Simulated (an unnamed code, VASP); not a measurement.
## Mo3H: VASP beside the unnamed code

File INCAR:

```
SYSTEM = Mo3H
PREC = Accurate ; ENCUT = 600
EDIFF = 1E-7 ; ISMEAR = 0
SIGMA = 0.2 ; LREAL = .False.
LASPH = .True. ; NELM = 80
ALGO = Normal ; ISIF = 3
LWAVE = .False. ; LCHARG = .False.
GGA = PE ; IBRION = 2
NSW = 36 ; EDIFFG = -0.08
```

Contents of KPOINTS:

```
Automatic mesh
0
Gamma
  5 5 5
  0 0 0
```

POSCAR

```
Mo3H
1.0
    3.9105547100      0.0000000000      0.0000000000
    0.0000000000      3.9105547100      0.0000000000
    0.0000000000      0.0000000000      3.9105547100
H Mo
1 3
Direct
    0.0000000000      0.0000000000      0.0000000000
    0.5000000000      0.0000000000      0.0000000000
    0.0000000000      0.5000000000      0.0000000000
    0.0000000000      0.0000000000      0.5000000000
```

Input for the unnamed code:

```yaml
crystal:
  lattice:
    - [3.91055471, 0.0, 0.0]
    - [0.0, 3.91055471, 0.0]
    - [0.0, 0.0, 3.91055471]
  atoms:
    - { symbol: H, position: [0.0, 0.0, 0.0] }
    - { symbol: Mo, position: [0.5, 0.0, 0.0] }
    - { symbol: Mo, position: [0.0, 0.5, 0.0] }
    - { symbol: Mo, position: [0.0, 0.0, 0.5] }
basis:
  ecutwfc: 420
kpoints:
  mp_grid: { grid: [5, 5, 5] }
hamiltonian:
  xc: pbe
scf:
  occupations: { method: gaussian, width: 0.2 }
  lower_state_search: "off"
output:
  forces: true
  stress: true
  eigenvalues: true
relax:
  adjacent_minimum: "off"
  f_tol: 0.08
  max_steps: 16
  cell: { stress_tol: 0.8 }
```

Alike in both runs: task relaxation of cell and atoms; functional PBE; k mesh 5 × 5 × 5; occupations gaussian, width 0.2 eV; no spin polarisation.

```csv
,VASP,unnamed code
version,VASP 6.6.1,unnamed code
potentials or method,"VASP PAW PBE potentials, release 64 (H, Mo_sv)","scalar-relativistic, plane waves, PAW"
plane-wave cutoff (eV),600,420
valence electrons in the cell,43,43
```

The unnamed code gave:

```
gap on the k mesh at the Fermi level, each at its own relaxed structure (eV)  : none
relaxed volume (Å³/atom)                                                      : 14.73
relaxed length of the cell vector where the two differ most in proportion (Å) : 3.892
```

Question: Which values does VASP return?

Answer: gap on the k mesh at the Fermi level, each at its own relaxed structure (eV): none; relaxed volume (Å³/atom): 14.75; relaxed length of the cell vector where the two differ most in proportion (Å): 3.893.

A gap of «none» marks a metal or a gap that the smearing closes.

Cost of the runs:

- unnamed code: 4 s of wall time on 1 thread of an Arm Neoverse V2, started by `dft run input.yaml --threads 1 --pin off --max-ram 2560MiB --backend cpu --events-out ev --progress --plain --runs-dir out`.

Each time is that of a single run on a shared host, so it is rough. The unnamed code's time covers its whole relaxation, of 4 steps. The unnamed code was a development build.
